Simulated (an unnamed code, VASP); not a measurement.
# Cd3F: VASP beside the unnamed code

```xyz
8
Lattice="3.2261 1.8626 4.6344 -3.2261 1.8626 4.6344 0.0000 -3.7251 4.6344" Properties=species:S:1:pos:R:3 pbc="T T T"
Cd   -1.4377   -1.8626    5.7930
Cd    2.3319   -0.3138    5.7930
Cd   -0.8942    2.1764    5.7930
Cd    1.4377    1.8626    8.1102
Cd   -2.3319    0.3138    8.1102
Cd    0.8942   -2.1764    8.1102
F     0.0000    0.0000    6.9516
F     0.0000    0.0000    0.0000
```

Alike in both runs: functional PBE; k mesh 6 × 6 × 6; occupations gaussian, width 0.1 eV; no spin polarisation.

The unnamed code relaxed the structure, and its values are those at the end. VASP's run is a single point on that final structure, the one shown.

|  | VASP | unnamed code |
| --- | --- | --- |
| version | VASP 6.6.1 | unnamed code |
| potentials or method | VASP PAW PBE potentials, release 64 (Cd, F), cutoff 520 eV | scalar-relativistic, plane waves, PAW |
| valence electrons in the cell | 86 | 134 |

|  | VASP | unnamed code | unnamed code less VASP |
| --- | --- | --- | --- |
| gap on the k mesh at the Fermi level (eV) | none | none | - |
| pressure (GPa) | 0.2 | 0.0 | -0.18 |

A gap of «none» marks a metal or a gap that the smearing closes. The functional is the same, so the differences come from potentials, cutoffs and numerics. VASP's potentials hold 86 valence electrons a cell and the unnamed code's 134, so a difference there can come from the potentials and not from the codes.

Run times:

|  | VASP | unnamed code |
| --- | --- | --- |
| wall time | not given | 173 s |
| run on | 1 core | 1 thread |
| processor | Intel Xeon Platinum 8488C (Sapphire Rapids) | Arm Neoverse V2 |
| launch command | `mpirun -np 1 vasp_std > vasp.out` | `dft run input.yaml --threads 1 --pin off --max-ram 2560MiB --backend cpu --events-out ev --progress --plain --runs-dir out` |

Each run was timed once on a shared host, so it is rough. The unnamed code's time covers its whole relaxation, of 8 steps. The unnamed code was a development build.
